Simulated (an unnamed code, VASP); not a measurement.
# KCl: VASP beside the unnamed code

Contents of INCAR:

```
PREC = Accurate
ENCUT = 520
EDIFF = 1E-7
ISMEAR = 0
SIGMA = 0.01
LREAL = F
LASPH = T
NELM = 80
ALGO = Normal
ISIF = 2
LWAVE = F
LCHARG = F
GGA = CA
IBRION = 2
NSW = 50
EDIFFG = -0.002
```

The input KPOINTS:

```
regular mesh
0
Gamma
  6 6 6
```

The input POSCAR:

```
KCl
1.0
   -0.0151966713      3.0317359254      3.0317359254
    3.0317359254     -0.0151966713      3.0317359254
    3.0317359254      3.0317359254     -0.0151966713
K Cl
1 1
Direct
    0.0000000000      0.0000000000      0.0000000000
    0.5000000000      0.5000000000      0.5000000000
```

Input for the unnamed code:

```yaml
crystal:
  lattice:
    - [-0.01519667131, 3.03173592541, 3.03173592541]
    - [3.03173592541, -0.01519667131, 3.03173592541]
    - [3.03173592541, 3.03173592541, -0.01519667131]
  atoms:
    - { symbol: K, position: [0.0, 0.0, 0.0] }
    - { symbol: Cl, position: [0.5, 0.5, 0.5] }
kpoints:
  mp_grid: { grid: [6, 6, 6] }
scf:
  occupations: { method: fixed }
  convergence: { dr2_threshold: 1.0e-10 }
hamiltonian:
  xc: lda
  pseudopotentials: { kind: all_electron, lapw: { basis_error: 0.0005 } }
output:
  forces: true
  stress: true
  eigenstates:
    kpoints:
      - [0.0, 0.0, 0.0]
      - [-0.5, 0.0, -0.5]
      - [0.0, -0.5, -0.5]
      - [-0.5, -0.5, 0.0]
      - [-0.5, 0.0, 0.0]
      - [0.0, -0.5, 0.0]
      - [0.0, 0.0, -0.5]
      - [-0.5, -0.5, -0.5]
relax:
  f_tol: 0.002
  max_steps: 30
```

Change from the starting cell: equal xy, yz and zx engineering shears of -0.5 %.

Alike in both runs: task relaxation of the atoms; functional LDA; k mesh 6 × 6 × 6; no spin polarisation.

|  | VASP | unnamed code |
| --- | --- | --- |
| version | VASP 6.6.1 | unnamed code |
| potentials or method | VASP PAW LDA potentials, release 64 (K_sv, Cl), cutoff 520 eV | all-electron LAPW, scalar-relativistic |
| occupations | gaussian, width 0.01 eV | fixed |

```tsv
	VASP	unnamed code	unnamed code less VASP
gap on the k mesh at the Fermi level, each at its own relaxed structure (eV)	5.10	5.10	-0.003
```

LDA's correlation is that of Perdew and Zunger in VASP and of Perdew and Wang (1992) in the unnamed code. The unnamed code ran all-electron here, and VASP with PAW potentials.

Noted on VASP's run: the relaxation stopped at its first step, so nothing moved.

Run times:

|  | VASP | unnamed code |
| --- | --- | --- |
| wall time | not given | 4.8 s |
| run on | 1 core | 1 thread |
| processor | Intel Xeon Platinum 8488C (Sapphire Rapids) | Intel Xeon Platinum 8488C (Sapphire Rapids) |
| launch command | `mpirun -np 1 vasp_std > vasp.out` | `dft run input.yaml --threads 1 --pin off --max-ram 3072MiB --backend cpu --events-out ev --progress --plain --runs-dir out` |

Each time is that of a single run on a shared host, so it is rough. The unnamed code's time covers its whole relaxation. The unnamed code was a development build. These times show the scale of the cost.
